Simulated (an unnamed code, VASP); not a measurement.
## Two plane-wave programs on TaNbO

```
Ta Nb O
1.0
    -2.37324    2.37324    2.05043
     2.37324   -2.37324    2.05043
     2.37324    2.37324   -2.05043
Ta Nb O
1 1 1
Direct
  0.75000 0.25000 0.50000
  0.50000 0.50000 0.00000
  0.25000 0.75000 0.50000
```

Alike in both runs: task relaxation of cell and atoms; functional PBE; k mesh 6 × 6 × 6; occupations gaussian, width 0.1 eV; no spin polarisation.

```csv
,VASP,unnamed code
version,VASP 6.6.1,unnamed code
potentials or method,"VASP PAW PBE potentials, release 64 (Ta_pv, Nb_sv, O), cutoff 600 eV","scalar-relativistic, plane waves, PAW"
valence electrons in the cell,30,32
```

|  | VASP | unnamed code | unnamed code less VASP |
| --- | --- | --- | --- |
| gap on the k mesh at the Fermi level, each at its own relaxed structure (eV) | none | none | - |
| relaxed volume (Å³/atom) | 17.79 | 17.76 | -0.033 |
| relaxed cell length with the largest relative difference (Å) | 4.182 | 4.180 | -0.0020 |

A gap of «none» marks a metal or a gap that the smearing closes. VASP's potentials hold 30 valence electrons a cell and the unnamed code's 32, so a difference there can come from the potentials and not from the codes.

Neither program's run includes spin-orbit coupling. Noted on VASP's run: the volume moved by over 15 %.

Run times:

- unnamed code: 22 s of wall time on 1 thread of an Intel Xeon at 2.7 GHz, started by `dft run input.yaml --threads 1 --pin off --max-ram 2560MiB --backend cpu --events-out ev --progress --plain --runs-dir out`.

Each time is that of a single run on a host shared with other jobs, which can slow it. The unnamed code's time covers its whole relaxation, of 8 steps. The unnamed code was a development build. These times show the scale of the cost.
